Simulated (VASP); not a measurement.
# Si11N16 (a cell with a defect) in VASP: further runs, part 2 of 3

VASP 6.6.1. The steps go on from the part before.

### Step 3. Single point, PBE

INCAR reads:

```
SYSTEM = Si11N16
PREC = Accurate
ENCUT = 520
EDIFF = 1E-6
ISMEAR = -1
SIGMA = 0.01
LREAL = .FALSE.
LASPH = .TRUE.
NELM = 120
ALGO = Normal
ISIF = 2
LWAVE = .FALSE.
LCHARG = .TRUE.
GGA = PE
LELF = .TRUE.
LVHAR = .TRUE.
NBANDS = 81
NELECT = 128.0
GGA_COMPAT = .FALSE.
```

KPOINTS reads:

```
Automatic mesh
0
Gamma
  1 1 1
  0.25 0.25 0.25
```

POSCAR reads:

```
Si11N16
1.0
    7.6639217100      0.0000000000      0.0000000000
   -3.8319608600      6.6371509000      0.0000000000
    0.0000000000      0.0000000000      5.8525451500
Si N
11 16
Direct
    0.2147035651      0.8190761938      0.3724348853
    0.4116308821      0.2355517372      0.1262715640
    0.8376766566      0.6029181246      0.1273501928
    0.1766833857      0.4139615914      0.3745820495
    0.5981464053      0.7680478612      0.3801756965
    0.7671074963      0.1775891776      0.1246802393
    0.2160243533      0.8190108579      0.8767109738
    0.4115090515      0.2294443042      0.6266582482
    0.1764254201      0.4144487393      0.8736394413
    0.5987561185      0.7678145471      0.8659407465
    0.7642682201      0.1774768932      0.6251171998
    0.3343209564      0.6714444318      0.3662336823
    0.6678622952      0.3358080270      0.1286561492
    0.9719513691      0.6678837663      0.3646315634
    0.3130086437      0.9788840328      0.1250232542
    0.6645883764      0.6969681117      0.1234396505
    0.3257170810      0.2986250133      0.3752859930
    0.0321854029      0.3282886323      0.1241630924
    0.7108456200      0.0331413265      0.3699855093
    0.3352206852      0.6716092868      0.8755504307
    0.6517207633      0.3091478938      0.6295809455
    0.9744580814      0.6647555333      0.8922273010
    0.2840452113      0.9646415187      0.6252589075
    0.6586988303      0.7056287528      0.6228960276
    0.3260293229      0.2995231666      0.8774573739
    0.0331806882      0.3272787520      0.6238961905
    0.7115048663      0.0325513662      0.8789571966
```

Potentials or basis: VASP PAW PBE potentials, release 64 (Si, N).

Launch:

```sh
cat potpaw_PBE.64/Si/POTCAR potpaw_PBE.64/N/POTCAR > POTCAR
mpirun -np 1 vasp_std > vasp.out
```

OUTCAR:

```text
SYSTEM = Si11N16
   PREC = Accurate
   ENCUT = 520
   EDIFF = 1E-6
   ISMEAR = -1
   LREAL = .FALSE.
   LASPH = .TRUE.
   NELM = 120
   ISIF = 2
   GGA = PE
   NELECT = 128.0

 ion  position               nearest neighbor table
   1  0.215  0.819  0.372-  14 1.63  23 1.77  12 1.78  15 1.80   3 2.89   7 2.90   7 2.95   4 2.97
                             8 3.10   2 3.12
   2  0.412  0.236  0.126-  13 1.71  15 1.72  17 1.76  25 1.76   8 2.92   8 2.93   6 2.97   3 3.07
                             4 3.11   1 3.12   7 3.13   9 3.13
   3  0.838  0.603  0.127-  22 1.65  14 1.65  13 1.79  16 1.80   1 2.89   7 2.92   6 3.03   2 3.07
                             5 3.08  10 3.10
   4  0.177  0.414  0.375-  12 1.72  26 1.75  18 1.75  17 1.76   9 2.92   9 2.93   1 2.97   5 3.01
                             6 3.10   2 3.11  11 3.11
   5  0.598  0.768  0.380-  24 1.64  16 1.76  19 1.77  12 1.77  10 2.84   4 3.01  10 3.01   3 3.08
                            11 3.09   6 3.11
   6  0.767  0.178  0.125-  13 1.72  19 1.73  27 1.74  18 1.76  11 2.92  11 2.93   2 2.97   3 3.03
                             4 3.10   9 3.10   5 3.11  10 3.13
   7  0.216  0.819  0.877-  22 1.63  23 1.76  20 1.77  15 1.80   1 2.90   3 2.92   1 2.95   9 2.96
                             8 3.09   2 3.13  10 3.15
   8  0.412  0.229  0.627-  21 1.62  23 1.76  25 1.80  17 1.80  11 2.92   2 2.92   2 2.93   7 3.09
                             1 3.10   9 3.15
   9  0.176  0.414  0.874-  20 1.72  26 1.75  18 1.75  25 1.76   4 2.92   4 2.93   7 2.96  10 3.01
[... 7 lines left out ...]
  14  0.972  0.668  0.365-   1 1.63   3 1.65
  15  0.313  0.979  0.125-   2 1.72   1 1.80   7 1.80
  16  0.665  0.697  0.123-   5 1.76  10 1.76   3 1.80
  17  0.326  0.299  0.375-   4 1.76   2 1.76   8 1.80
  18  0.032  0.328  0.124-   9 1.75   4 1.75   6 1.76
  19  0.711  0.033  0.370-   6 1.73   5 1.77  11 1.78
  20  0.335  0.672  0.876-   9 1.72  10 1.77   7 1.77
  21  0.652  0.309  0.630-  11 1.62   8 1.62
  22  0.974  0.665  0.892-   7 1.63   3 1.65
  23  0.284  0.965  0.625-   8 1.76   7 1.76   1 1.77
  24  0.659  0.706  0.623-  10 1.64   5 1.64
  25  0.326  0.300  0.877-   9 1.76   2 1.76   8 1.80
  26  0.033  0.327  0.624-   4 1.75   9 1.75  11 1.79
  27  0.712  0.033  0.879-   6 1.74  10 1.77  11 1.78

  LATTYP: Found a hexagonal cell.
 ALAT       =     7.6639217100
 C/A-ratio  =     0.7636488695

  Lattice vectors:

 A1 = (   7.6639217100,   0.0000000000,   0.0000000000)
 A2 = (  -3.8319608600,   6.6371509000,   0.0000000000)
 A3 = (   0.0000000000,   0.0000000000,   5.8525451500)

Analysis of symmetry for initial positions (statically):
=====================================================================
 Subroutine PRICEL returns:
 Original cell was already a primitive cell.

 Routine SETGRP: Setting up the symmetry group for a
 hexagonal supercell.

 Subroutine GETGRP returns: Found  1 space group operations
 (whereof  1 operations were pure point group operations)
 out of a pool of 24 trial point group operations.

The static configuration has the point symmetry C_1 .

Analysis of symmetry for dynamics (positions and initial velocities):
=====================================================================
 Subroutine PRICEL returns:
 Original cell was already a primitive cell.

 Routine SETGRP: Setting up the symmetry group for a
 hexagonal supercell.

 Subroutine GETGRP returns: Found  1 space group operations
 (whereof  1 operations were pure point group operations)
 out of a pool of 24 trial point group operations.

[... 102 lines left out ...]

 Found      6 irreducible k-points:

 Following reciprocal coordinates:
            Coordinates               Weight
  0.250000  0.250000  0.250000      2.000000
 -0.250000  0.500000  0.250000      2.000000
  0.500000  0.250000  0.250000      2.000000
 -0.250000 -0.250000  0.250000      2.000000
  0.250000  0.500000  0.250000      2.000000
  0.500000 -0.250000  0.250000      2.000000
   k-points           NKPTS =      6   k-points in BZ     NKDIM =      6   number of bands    NBANDS=     81
   number of dos      NEDOS =    301   number of ions     NIONS =     27
   total plane-waves  NPLWV = 172800
   dimension x,y,z NGX =    60 NGY =   60 NGZ =   48
   dimension x,y,z NGXF=   120 NGYF=  120 NGZF=   96
   ions per type =              11  16
   NGX,Y,Z   is equivalent  to a cutoff of  13.02, 13.02, 13.63 a.u.
   NGXF,Y,Z  is equivalent  to a cutoff of  26.03, 26.03, 27.27 a.u.
 SYSTEM =  Si11N16
   PREC   = accura    normal or accurate (medium, high low for compatibility)
   ISTART =      0    job   : 0-new  1-cont  2-samecut
   ICHARG =      2    charge: 1-file 2-atom 10-const
   ISPIN  =      1    spin polarized calculation?
   LNONCOLLINEAR =      F non collinear calculations
   LSORBIT =      F    spin-orbit coupling
   LASPH  =      T    aspherical Exc in radial PAW
   ENCUT  =  520.0 eV  38.22 Ry    6.18 a.u.  14.25 14.25 10.88*2*pi/ulx,y,z
   NELM   =    120;   NELMIN=  2; NELMDL= -5     # of ELM steps
   EDIFF  = 0.1E-05   stopping-criterion for ELM
   LREAL  =      F    real-space projection
[... 7 lines left out ...]
   TEBEG  =    0.0;   TEEND  =   0.0 temperature during run
   PSTRESS=    0.0 pullay stress
   NELECT =     128.0000    total number of electrons
   NUPDOWN=      -1.0000    fix difference up-down
   EMIN   =  10.00;   EMAX   =-10.00  energy-range for DOS
   EFERMI =   0.00;   METHOD = LEGACY
   ISMEAR =    -1;   SIGMA  =   0.01  broadening in eV -4-tet -1-fermi 0-gaus
   EFERMI_NEDOS =   21; number of points for ismear=-14 and -15
   IALGO  =     38    algorithm
   IMIX   =      4    mixing-type and parameters
     AMIX     =   0.40;   BMIX     =  1.00
     AMIX_MAG =   1.60;   BMIX_MAG =  1.00
  volume/ion in A,a.u.               =      11.03        74.41
  Fermi-wavevector in a.u.,A,eV,Ry     =   1.235622  2.334987 20.772856  1.526762
  Thomas-Fermi vector in A             =   2.370264
   LORBIT       =      0    0 simple, 1 ext, 2 COOP (PROOUT), +10 PAW based schemes
   GGA     = PE    functional components
   LHFCALC =     F    Hartree Fock is set to
   AEXX    =    0.0000 exact exchange contribution
   IVDW    =     0    specifies the selected vdW correction
   LEPSILON=     F    determine dielectric tensor
   LRPA    =     F    only Hartree local field effects (RPA)
 non-spin polarized calculation
  energy-cutoff  :      520.00
  volume of cell :      297.70
 maximum number of plane-waves:      8005
 NGX is ok and might be reduce to    60
   NGX = 29   NGY = 29   NGZ = 21

 number of electron     127.9999995 magnetization

 Free energy of the ion-electron system (eV)
  ---------------------------------------------------
  ext. energy  EPLUGINS =         0.00000000
  ---------------------------------------------------
  free energy    TOTEN  =      -188.44737840 eV

  energy without entropy =     -188.44737840  energy(sigma->0) =     -188.44737840

 E-fermi :   7.0204     XC(G=0): -10.6728

 val. band max:        6.7416039124   @ k =  -0.2500  -0.2500   0.2500
 cond. band min:      10.3919874691   @ k =   0.5000  -0.2500   0.2500
 fundamental gap:      3.6503835567
 Fermi energy:         7.0203574837

 k-point     1 :       0.2500    0.2500    0.2500
  band No.  band energies     occupation
      1     -11.9672      2.00000
      2     -11.5332      2.00000
      3     -10.9238      2.00000
      4     -10.6718      2.00000
      5     -10.3632      2.00000
      6     -10.0083      2.00000
[... 463 lines left out ...]
     75      12.2436      0.00000
     76      12.3184      0.00000
 [bands above 76 left out]

------------------------ aborting loop because EDIFF is reached ----------------------------------------

  FORCE on cell =-STRESS in cart. coord.  units (eV):
  Direction    XX          YY          ZZ          XY          YZ          ZX
  --------------------------------------------------------------------------------------
  -------------------------------------------------------------------------------------
  Total       46.5240607     47.5140084     43.0563038      4.0859374     -0.3404073     -0.1236554
  in kB      250.3863630    255.7141312    231.7233522     21.9899765     -1.8320272     -0.6654970
  external PRESSURE =     245.9412821 kB  Pullay stress =       0.0000000 kB

 VOLUME and BASIS-vectors are now :
 -----------------------------------------------------------------------------
  energy-cutoff  :      520.00
  volume of cell :      297.70
      direct lattice vectors                 reciprocal lattice vectors
     7.663921710  0.000000000  0.000000000     0.130481500  0.075333529  0.000000000
    -3.831960860  6.637150900  0.000000000     0.000000000  0.150667058  0.000000000
     0.000000000  0.000000000  5.852545150     0.000000000  0.000000000  0.170865833

 POSITION                                       TOTAL-FORCE (eV/Angst)
 -----------------------------------------------------------------------------------
     -1.49320      5.43633      2.17969        -0.020035     -0.049089      0.038932
      2.25208      1.56339      0.73901        -0.059388      0.108352     -0.017720
      4.10953      4.00166      0.74532        -0.020863     -0.083579     -0.040165
     -0.23220      2.74753      2.19226        -0.037707      0.014297      0.003690
      1.64102      5.09765      2.22500         0.010666     -0.034091      0.002266
      5.19854      1.17869      0.72970         0.109483      0.088874     -0.024313
[... 19 lines left out ...]
     -0.99983      2.17220      3.65138        -0.067258     -0.085193      0.044397
      5.32818      0.21605      5.14414        -0.030422      0.088073      0.084346
 -----------------------------------------------------------------------------------
    total drift:                                0.000537     -0.000222      0.000106

  FREE ENERGIE OF THE ION-ELECTRON SYSTEM (eV)
  ---------------------------------------------------
  free  energy   TOTEN  =      -188.4473783999 eV

  energy  without entropy=     -188.4473783999  energy(sigma->0) =     -188.44737840
```

It took 7.7 min on 1 thread of AMD EPYC 7R43 (Zen 3), shared host; peak memory 0.41 GiB.

What came out:

```yaml
Free_energy: -188.4474 eV
Largest_force: 0.170 eV/Å
```

Forces on the atoms (eV/Å):
```
Si  -0.020 -0.049  0.039
Si  -0.059  0.108 -0.018
Si  -0.021 -0.084 -0.040
Si  -0.038  0.014  0.004
Si   0.011 -0.034  0.002
Si   0.109  0.089 -0.024
Si  -0.047 -0.058  0.042
Si  -0.035  0.078  0.002
Si  -0.029  0.020  0.000
Si   0.022 -0.073  0.048
Si   0.122  0.058 -0.039
N   -0.040  0.015  0.099
N    0.050  0.084 -0.070
N    0.091  0.053  0.051
N    0.040 -0.146 -0.026
N   -0.028  0.017  0.034
N    0.043  0.009 -0.065
N   -0.082 -0.081  0.043
N   -0.020  0.022 -0.011
N   -0.022  0.015  0.110
N   -0.028  0.000 -0.060
N    0.009  0.049 -0.163
N    0.046 -0.080 -0.037
N   -0.018  0.011 -0.005
N    0.042 -0.041 -0.045
N   -0.067 -0.085  0.044
N   -0.030  0.088  0.084
```

Levels at points of the mesh, in eV from the Fermi level:
```tsv
k point	band 60	band 61	band 62	band 63	band 64	band 65	band 66	band 67	band 68	band 69
(0.25, 0.25, 0.25)	-1.40	-1.26	-1.15	-1.05	-0.29	3.54	3.74	3.80	3.93	4.26
```

Caveat: the cell carries a net charge on a neutralising background, which shifts energy and pressure; the cell is charged against a uniform background, so pressure and absolute levels hang on convention.

[end of part 2 of 3]
